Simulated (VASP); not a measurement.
A run of VASP 6.6.1 is set up as follows.

INCAR

```
ALGO = Normal
EDIFF = 1E-6
ENCUT = 600
GGA = PE
GGA_COMPAT = False
ISIF = 2
ISMEAR = 0
LASPH = True
LCHARG = False
LREAL = False
LWAVE = False
NBANDS = 28
NELM = 120
PREC = Accurate
SIGMA = 0.2
```

KPOINTS

```
k-points
0
Gamma
  5 5 3
```

The input POSCAR:

```
Sn2C3
1.0
    3.5878755948      0.0000000027      0.0000000000
   -1.7939377997      3.1071914094      0.0000000000
    0.0000000000      0.0000000000      6.4705240393
Sn C
2 3
Direct
    0.6666666667      0.3333333333      0.7651365548
    0.3333333333      0.6666666667      0.2348634452
    0.6666666667      0.3333333333      0.3476916805
    0.3333333333      0.6666666667      0.6523083195
    0.0000000000      0.0000000000      0.0000000000
```

Potentials or basis: VASP PAW PBE potentials, release 64 (Sn_d, C).

Run with:

```bash
$ cat potpaw_PBE.64/Sn_d/POTCAR potpaw_PBE.64/C/POTCAR > POTCAR
$ mpirun -np 1 vasp_std > vasp.out
```

Q: Estimate the band gap on the k mesh.

A: Zero (bands 20 and 21 overlap by 1.15 eV).

Q: Estimate the pressure.

A: -0.6 GPa.

Q: What does it give for the largest force?

A: 0.005 eV/Å.

Forces on the atoms (eV/Å):
```
Sn   0.000  0.000  0.005
Sn   0.000  0.000 -0.005
C    0.000  0.000 -0.005
C    0.000  0.000  0.005
C    0.000  0.000  0.000
```

Caveat: the k points lie up to 0.40 Å⁻¹ apart, too coarse for converged energies and pressures of a metal; spin-orbit coupling is left out, which moves the levels of the heavy elements.

Run time: the PBE single point behind this (5 atoms in its input) took 49 s of wall time on one MPI rank of Intel Xeon 8481C. The host was shared, so the time is rough.
